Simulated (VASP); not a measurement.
# Al: single point with LDA

Al:

```
CELL_PARAMETERS angstrom
2.78084 0.00000 0.00000
-1.39042 2.40828 0.00000
0.00000 0.00000 4.66648
ATOMIC_POSITIONS crystal
Al 0.33333 0.66667 0.25000
Al 0.66667 0.33333 0.75000
```

This isn't the form of Al at room conditions, which is fcc.

```json
{
  "Program": "VASP 6.6.1",
  "Task": "single point",
  "Functional": "LDA",
  "Potentials or basis": "VASP PAW LDA potentials, release 64 (Al)",
  "Cutoff": "500 eV",
  "k mesh": "19 × 19 × 10",
  "Occupations": "gaussian, width 0.05 eV",
  "Spin": "no spin polarisation"
}
```

```yaml
Pressure: 1.8 GPa
Band_gap_on_the_k_mesh: zero (bands 3 and 4 overlap by 7.24 eV)
```

Stress tensor (GPa, compression positive):
```
1.97 0.00 0.00
0.00 1.97 0.00
0.00 0.00 1.54
```

Levels at points of the mesh, in eV from the Fermi level:
```tsv
k point	band 1	band 2	band 3	band 4	band 5	band 6
(0.00, 0.00, 0.00)	-11.50	-4.93	-4.83	11.34	11.34	11.57
(0.00, 0.00, 0.50)	-9.82	-9.82	3.00	3.00	12.42	12.42
```

It took 41 s on 1 thread of Intel Xeon 8481C, with other jobs on the host, peak memory 0.16 GiB.
